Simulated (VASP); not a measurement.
KBe2:

```
K Be
1.0
     3.96875    0.00000    0.00000
    -1.98438    3.43704    0.00000
     0.00000    0.00000    5.02387
K Be
1 2
Direct
  0.00000 0.00000 0.50000
  0.33333 0.66667 0.00000
  0.66667 0.33333 0.00000
```

The cell was generated, and may not be a known phase.

| Property | Result |
| --- | --- |
| Program | VASP 6.6.1 |
| Task | relaxation of cell and atoms |
| Functional | PBE |
| Potentials or basis | VASP PAW PBE potentials, release 64 (K_sv, Be) |
| Cutoff | 600 eV |
| k mesh | 6 × 6 × 4 |
| Occupations | gaussian, width 0.1 eV |
| Spin | no spin polarisation |

At the start: pressure 0.0 GPa; volume 22.84 Å³/atom.

Task: Where does the relaxation end?

Result: Over 6 steps the energy falls by 6.6 meV/atom and the volume is 22.82 Å³/atom (-0.1 %); space group P6/mmm (No. 191, to 0.1 Å) before and after.

Step by step:
| step | energy change (eV) | largest force (eV/Å) | pressure (GPa) | volume (Å³) |
| --- | --- | --- | --- | --- |
| 1 | 0.0000 | 0.0000 | 0.01 | 68.53 |
| 2 | -0.0025 | 0.0000 | 0.04 | 68.54 |
| 3 | -0.0084 | 0.0000 | 0.09 | 68.55 |
| 4 | -0.0191 | 0.0000 | 0.15 | 68.50 |
| 5 | 0.0149 | 0.0000 | 0.46 | 68.10 |
| 6 | -0.0197 | 0.0000 | 0.18 | 68.47 |

Final structure:
```xyz
3
Lattice="3.8495 0.0000 0.0000 -1.9247 3.3338 0.0000 0.0000 0.0000 5.3355" Properties=species:S:1:pos:R:3 pbc="T T T"
K     0.0000    0.0000    2.6678
Be    0.0000    2.2225    0.0000
Be    1.9247    1.1113    0.0000
```

Time and hardware: the PBE cell relaxation behind this (3 atoms in its input) took 33 s of wall time on one MPI rank of Intel Xeon 8481C. Launch command: `mpirun -np 1 vasp_std > vasp.out`. The host was shared, so the time is rough.
